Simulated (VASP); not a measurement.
Here is a VASP 6.6.1 calculation.

File INCAR:

```
ALGO = Normal
EDIFF = 1E-6
ENCUT = 520
ISIF = 2
ISMEAR = 0
LASPH = True
LCHARG = False
LREAL = False
LWAVE = False
NBANDS = 17
NELM = 100
PREC = Accurate
SIGMA = 0.02
```

File KPOINTS:

```
k-points
0
Gamma
  10 10 6
```

The input POSCAR:

```
LiHF2
1.0
    2.4860430577     -1.4422541094     -0.2374651971
    2.4860430577      1.4422541094     -0.2374651971
   -2.8576321075      0.0000000000      4.6222088918
Li H F
1 1 2
Direct
    0.0000000000      0.0000000000      0.0000000000
    0.0000000000      0.0000000000      0.5000000000
    0.1772074550      0.1772074550      0.7624074440
    0.8227925450      0.8227925450      0.2375925560
```

Potentials or basis: VASP PAW LDA potentials, release 64 (Li_sv, H, F).

Launch:

```sh
$ cat potpaw_LDA.64/Li_sv/POTCAR potpaw_LDA.64/H/POTCAR potpaw_LDA.64/F/POTCAR > POTCAR
$ mpirun -np 1 vasp_std > vasp.out
```

Task: What does it give for the band gap on the k mesh?

Result: 8.22 eV, indirect (least direct gap 8.44 eV).

Task: Predict the largest force.

Result: 0.096 eV/Å.

Forces on the atoms (eV/Å):
```
Li   0.000  0.000  0.000
H    0.000  0.000  0.000
F    0.011  0.000  0.095
F   -0.011  0.000 -0.095
```

 A k mesh can miss the band edges.

The LDA single point behind this (4 atoms in its input) took 55 s (wall time) on one MPI rank of Intel Xeon Platinum 8375C (Ice Lake). The host was shared, so the time is rough.
